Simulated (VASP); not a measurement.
Si, 6 atoms in the cell. Symmetry: P2_1, No. 4, monoclinic system. The conventional cell has a = 3.547 Å, b = 6.245 Å, c = 4.946 Å, α = 90.00°, β = 110.98°, γ = 90.00°. Within 3.2 Å of Si (site symmetry 1) lie 6 Si at 2.45 to 2.82 Å. Within 3.2 Å of Si (site symmetry 1) lie 6 Si at 2.45 to 2.82 Å. Within 3.2 Å of Si (site symmetry 1) lie 6 Si at 2.45 to 2.54 Å. 

```yaml
Program: VASP 6.6.1
Task: single point
Functional: PBE
Potentials_or_basis: VASP PAW PBE potentials, release 64 (Si)
Cutoff: 500 eV
k_mesh: 6 × 4 × 4
Occupations: gaussian, width 0.1 eV
Spin: no spin polarisation
Dipole_correction: no
Further_INCAR_settings: ALGO = Normal; EDIFF = 1e-06; NBANDS = 21
```

Potentials or basis: VASP PAW PBE potentials, release 64 (Si).

The run is started by

```sh
$ cat potpaw_PBE.64/Si/POTCAR > POTCAR
$ mpirun -np 1 vasp_std > vasp.out
```

Hardware: 1 thread of Intel Xeon 8481C, on a shared host.

**Question.** Estimate the wall time of this run.

**Answer.** Run time: 49 s on 1 thread of Intel Xeon 8481C, on a shared host, peak memory 0.23 GiB. Counts: scf iterations 12, k points 42.
